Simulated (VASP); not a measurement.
Tb2GeO:

```
Tb Ge O
1.0
     4.65753    0.00000    0.00000
     0.00000    4.65753    0.00000
     0.00000    0.00000    3.29354
Tb Ge O
2 1 1
Direct
  0.00000 0.50000 0.50000
  0.50000 0.00000 0.50000
  0.00000 0.00000 0.00000
  0.50000 0.50000 0.00000
```

The cell was built from a structure type or drawn by symmetry, and may not be a known phase.

| Item | Value |
| --- | --- |
| Program | VASP 6.6.1 |
| Task | relaxation of cell and atoms |
| Functional | PBE |
| Potentials or basis | VASP PAW PBE potentials, release 64 (Tb_3, Ge_d, O), 4f in core |
| Cutoff | 600 eV |
| k mesh | 3 × 3 × 4 |
| Occupations | gaussian, width 0.15 eV |
| Spin | no spin polarisation |

At the start: pressure 7.8 GPa; volume 17.86 Å³/atom.

Q: How do energy, volume and symmetry change on relaxing?

A: Over 4 steps the energy falls by 75.3 meV/atom and the volume is 19.16 Å³/atom (+7.3 %); space group P4/mmm (No. 123, to 0.1 Å) before and after.

The path:
| step | energy change (eV) | largest force (eV/Å) | pressure (GPa) | volume (Å³) |
| --- | --- | --- | --- | --- |
| 1 | 0.0000 | 0.0000 | 7.76 | 71.45 |
| 2 | -0.2489 | 0.0000 | -3.81 | 80.57 |
| 3 | -0.2932 | 0.0000 | -1.17 | 77.88 |
| 4 | -0.3013 | 0.0000 | 0.11 | 76.66 |

Final structure:
```
Tb Ge O
1.0
     4.89116    0.00000    0.00000
     0.00000    4.89116    0.00000
     0.00000    0.00000    3.20425
Tb Ge O
2 1 1
Direct
  0.00000 0.50000 0.50000
  0.50000 0.00000 0.50000
  0.00000 0.00000 0.00000
  0.50000 0.50000 0.00000
```

Caveat: the k points lie up to 0.49 Å⁻¹ apart in the final cell; the run has no spin polarisation.

Timing: the PBE cell relaxation behind this (4 atoms in its input) took 54 s (wall time) on one MPI rank of AMD EPYC 9R45 (Zen 5). Launch command: `mpirun -np 1 vasp_std > vasp.out`. The host was shared with other jobs, which can slow a run.
